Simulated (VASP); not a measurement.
# SiC (F-43m) in VASP: vibrations by perturbation theory with PBE

Aim: the vibrations by perturbation theory of SiC with PBE.

Program: VASP 6.6.1. These are calculated values, not measurements. Logs are shortened: lines on timing, memory, paths and dates and some standing lists are left out, and cuts for length are marked.

## (1) The cell of the first run

It takes space group F-43m (No. 216, cubic). Conventional cell: a = 4.380 Å, b = 4.380 Å, c = 4.380 Å, α = 90.00°, β = 90.00°, γ = 90.00°. Within 2.5 Å of Si (site symmetry -43m) lie 4 C at 1.90 Å. Within 2.5 Å of C (site symmetry -43m) lie 4 Si at 1.90 Å.

## (2) Vibrations by perturbation theory, PBE

Contents of INCAR:

```
ALGO     = Normal         # electronic algorithm
EDIFF    = 1E-8           # SCF threshold, eV
ENCUT    = 600            # plane-wave cutoff, eV
GGA      = PE             # functional
GGA_COMPAT= False        
IBRION   = 8              # ionic algorithm
ISIF     = 2              # what is computed and relaxed
ISMEAR   = 0              # smearing method
LASPH    = True           # aspherical terms in the spheres
LCHARG   = True           # write CHGCAR
LEPSILON = True           # dielectric tensor by DFPT
LREAL    = False          # projectors in reciprocal space
LWAVE    = False          # write WAVECAR
NELM     = 120            # most SCF steps
NSW      = 1              # ionic steps
PREC     = Accurate       # precision mode
SIGMA    = 0.01           # smearing width, eV
```

Contents of KPOINTS:

```
k-points
0
Gamma
  10 10 10
```

Contents of POSCAR:

```
SiC
1.0
    0.0000000000      2.1898629697      2.1898629697
    2.1898629697      0.0000000000      2.1898629697
    2.1898629697      2.1898629697      0.0000000000
Si C
1 1
Direct
    0.7500000000      0.7500000000      0.7500000000
    0.0000000000      0.0000000000      0.0000000000
```

Potentials or basis: VASP PAW PBE potentials, release 64 (Si, C).

Launch:

```console
> cat potpaw_PBE.64/Si/POTCAR potpaw_PBE.64/C/POTCAR > POTCAR
> mpirun -np 1 vasp_std > vasp.out
```

OUTCAR:

```text
EDIFF = 1E-8
   ENCUT = 600
   GGA = PE
   IBRION = 8
   ISIF = 2
   ISMEAR = 0
   LASPH = True
   LEPSILON = True
   LREAL = False
   NELM = 120
   NSW = 1
   PREC = Accurate

 ion  position               nearest neighbor table
   1  0.750  0.750  0.750-   2 1.90   2 1.90   2 1.90   2 1.90
   2  0.000  0.000  0.000-   1 1.90   1 1.90   1 1.90   1 1.90

  LATTYP: Found a face centered cubic cell.
 ALAT       =     4.3797259394

  Lattice vectors:

 A1 = (   0.0000000000,   2.1898629697,   2.1898629697)
 A2 = (   2.1898629697,   0.0000000000,   2.1898629697)
 A3 = (   2.1898629697,   2.1898629697,   0.0000000000)

Analysis of symmetry for initial positions (statically):
=====================================================================
 Subroutine PRICEL returns:
 Original cell was already a primitive cell.

 Routine SETGRP: Setting up the symmetry group for a
 face centered cubic supercell.

 Subroutine GETGRP returns: Found 24 space group operations
 (whereof 24 operations were pure point group operations)
 out of a pool of 48 trial point group operations.

The static configuration has the point symmetry T_d .

Analysis of symmetry for dynamics (positions and initial velocities):
=====================================================================
 Subroutine PRICEL returns:
 Original cell was already a primitive cell.

 Routine SETGRP: Setting up the symmetry group for a
 face centered cubic supercell.

 Subroutine GETGRP returns: Found 24 space group operations
 (whereof 24 operations were pure point group operations)
 out of a pool of 48 trial point group operations.

The dynamic configuration has the point symmetry T_d .

 Subroutine INISYM returns: Found 24 space group operations
 (whereof 24 operations are pure point group operations),
 and found     1 'primitive' translations

----------------------------------------------------------------------------------------

[... 495 lines left out ...]
     0.00000 -7.50389  0.00339

 MACROSCOPIC STATIC DIELECTRIC TENSOR (including local field effects in DFT)
 ------------------------------------------------------
           7.039501    -0.000000    -0.000000
           0.000000     7.039501     0.000000
           0.000000     0.000000     7.039501
 ------------------------------------------------------

 PIEZOELECTRIC TENSOR (including local field effects)  for field in x, y, z        (e  Angst)
          XX          YY          ZZ          XY          YZ          ZX
  --------------------------------------------------------------------------------
  x     0.00000    -0.00000    -0.00000     0.00000    -1.28798     0.00000
  y     0.00000     0.00000     0.00000    -0.00000     0.00000    -1.28798
  z     0.00000     0.00000     0.00000    -1.28798    -0.00000     0.00000

 PIEZOELECTRIC TENSOR (including local field effects)  for field in x, y, z        (C/m^2)
          XX          YY          ZZ          XY          YZ          ZX
  --------------------------------------------------------------------------------
  x     0.00000    -0.00000    -0.00000     0.00000    -0.98252     0.00000
  y     0.00000     0.00000     0.00000    -0.00000     0.00000    -0.98252
  z     0.00000     0.00000     0.00000    -0.98252    -0.00000     0.00000

 BORN EFFECTIVE CHARGES (including local field effects) (in |e|, cummulative output)
 ---------------------------------------------------------------------------------
 ion    1
    1     2.68462     0.00000     0.00000
    2     0.00000     2.68462     0.00000
    3    -0.00000    -0.00000     2.68462
 ion    2
    1    -2.68462     0.00000    -0.00000
    2    -0.00000    -2.68462    -0.00000
    3     0.00000     0.00000    -2.68462

 INTERNAL STRAIN TENSOR FOR ION    2 for displacements in x,y,z  (eV/Angst):
          X           Y           Z          XY          YZ          ZX
  --------------------------------------------------------------------------------
  x     0.00000     0.00000     0.00000     0.00000    -7.50389     0.00000
  y     0.00000     0.00000     0.00000     0.00000     0.00000    -7.50389
  z     0.00000     0.00000     0.00000    -7.50389     0.00000     0.00000

 SECOND DERIVATIVES (NOT SYMMETRIZED)
 ------------------------------------
               1X          1Y          1Z          2X          2Y          2Z
  1X   -18.569719    0.000000    0.000000   18.569719    0.000000    0.000000
  1Y     0.000000  -18.569719    0.000000    0.000000   18.569719    0.000000
  1Z     0.000000    0.000000  -18.569719    0.000000    0.000000   18.569719
  2X    18.570604    0.000000    0.000000  -18.570604    0.000000    0.000000
  2Y     0.000000   18.570604    0.000000    0.000000  -18.570604    0.000000
  2Z     0.000000    0.000000   18.570604    0.000000    0.000000  -18.570604

 Eigenvectors and eigenvalues of the dynamical matrix
 ----------------------------------------------------

   1 f  =   23.226532 THz   145.936603 2PiTHz  774.753706 cm-1    96.057174 meV
             X         Y         Z           dx          dy          dz
      3.284794  3.284794  3.284794    -0.477499    0.267471    0.000000
      0.000000  0.000000  0.000000     0.730181   -0.409011    0.000000
[... 21 lines left out ...]
   6 f/i=    0.000254 THz     0.001593 2PiTHz    0.008457 cm-1     0.001049 meV
             X         Y         Z           dx          dy          dz
      3.284794  3.284794  3.284794    -0.251736    0.798175    0.000000
      0.000000  0.000000  0.000000    -0.164622    0.521963    0.000000

--------------------------------------------------------------------------------------------------------

 MACROSCOPIC STATIC DIELECTRIC TENSOR IONIC CONTRIBUTION
 ------------------------------------------------------
           3.343769     0.000000    -0.000000
           0.000000     3.343769    -0.000000
          -0.000000    -0.000000     3.343769
 ------------------------------------------------------

 ELASTIC MODULI CONTR FROM IONIC RELAXATION (kBar)
 Direction    XX          YY          ZZ          XY          YZ          ZX
 --------------------------------------------------------------------------------
 XX          -0.0000     -0.0000     -0.0000      0.0000      0.0000      0.0000
 YY          -0.0000     -0.0000     -0.0000      0.0000      0.0000     -0.0000
 ZZ          -0.0000     -0.0000     -0.0000      0.0000      0.0000      0.0000
 XY           0.0000      0.0000      0.0000   -210.1181      0.0000      0.0000
 YZ           0.0000      0.0000      0.0000      0.0000   -210.1181      0.0000
 ZX           0.0000     -0.0000      0.0000      0.0000      0.0000   -210.1181
 --------------------------------------------------------------------------------

 PIEZOELECTRIC TENSOR IONIC CONTR  for field in x, y, z        (C/m^2)
          XX          YY          ZZ          XY          YZ          ZX
  --------------------------------------------------------------------------------
  x    -0.00000    -0.00000    -0.00000     0.00000     0.78872     0.00000
  y    -0.00000     0.00000    -0.00000     0.00000     0.00000     0.78872
  z    -0.00000    -0.00000    -0.00000     0.78872    -0.00000    -0.00000
```

stdout:

```text
POSCAR found type information on POSCAR SiC
 POSCAR found :  2 types and       2 ions
 scaLAPACK will be used
 LDA part: xc-table for (Slater+PW92), standard interpolation
 POSCAR, INCAR and KPOINTS ok, starting setup
 FFT: planning ... GRIDC
 FFT: planning ... GRID_SOFT
 FFT: planning ... GRID
 WAVECAR not read
 entering main loop
[... 23 lines left out ...]
  Direction:   3
 dielectric tensor                  component  3 :     1.081     1.515     7.040
 Linear response DOF=           2
 Linear response progress:
 first order change of Fermi-energy   0.44540E-04
 force on displaced ion       1 direction 1 : -18.570  -0.000  -0.000
 Born effective charge ion    1 direction 1 :   2.682   0.000   0.000
 Linear response progress:
 first order change of Fermi-energy   0.26679E-03
 force on displaced ion       2 direction 1 : -18.571  -0.000  -0.000
 Born effective charge ion    2 direction 1 :  -2.689   0.000   0.000
 Born effective charges drift removed
 Linear response finished
```

Wall time 5.6 min (1 thread of Intel Xeon (Emerald Rapids), shared host); peak memory 0.24 GiB.

What came out:

- Electronic dielectric tensor (diagonal): 7.04
- Born charges (mean of the diagonal): Si +2.68; C -2.68 e
- Highest phonon frequency at Γ, LO-TO splitting left out: 775 cm⁻¹

Phonon frequencies in cm⁻¹ (negative: imaginary):
```csv
q point,frequencies
"(0.000, 0.000, 0.000)",0 0 0 775 775 775
```

Electronic dielectric tensor:
```
7.04 0.00 0.00
0.00 7.04 0.00
0.00 0.00 7.04
```

Born effective charge tensors (e):
atom 1, Si
```
2.68 0.00 0.00
0.00 2.68 0.00
0.00 0.00 2.68
```
atom 2, C
```
-2.68  0.00  0.00
 0.00 -2.68  0.00
 0.00  0.00 -2.68
```
